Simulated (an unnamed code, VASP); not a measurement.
**Two plane-wave programs on YN**

```
Y N
1.0
     0.00000    2.43442    2.43442
     2.43442    0.00000    2.43442
     2.43442    2.43442    0.00000
Y N
1 1
Direct
  0.00000 0.00000 0.00000
  0.50000 0.50000 0.50000
```

Alike in both runs: functional PBE; dispersion D3(BJ); k mesh 12 × 12 × 12; occupations gaussian, width 0.01 eV; no spin polarisation.

The unnamed code relaxed the structure, and its values are those at the end. VASP's run is a single point on that final structure, the one shown.

|  | VASP | unnamed code |
| --- | --- | --- |
| version | VASP 6.6.1 | unnamed code |
| potentials or method | VASP PAW PBE potentials, release 64 (Y_sv, N) | scalar-relativistic, plane waves, PAW |
| plane-wave cutoff (eV) | 600 | 420 |
| valence electrons in the cell | 16 | 16 |

VASP gave:

* gap on the k mesh at the Fermi level (eV): 0.17
* least direct gap on the mesh (eV): 0.55
* pressure (GPa): -0.3

Which values does the unnamed code return?

gap on the k mesh at the Fermi level (eV): 0.17; least direct gap on the mesh (eV): 0.55; pressure (GPa): 0.0.

Time and hardware:

- unnamed code: 16 s of wall time on 2 threads of an AMD EPYC (Zen 3), started by `dft run input.yaml --threads 2 --pin off --max-ram 5120MiB --backend cpu --events-out ev --progress --plain --runs-dir out`.

Each time is that of a single run on a shared host, so it is rough. The unnamed code's time covers its whole relaxation, of 7 steps. The unnamed code was a development build. These times show the scale of the cost.
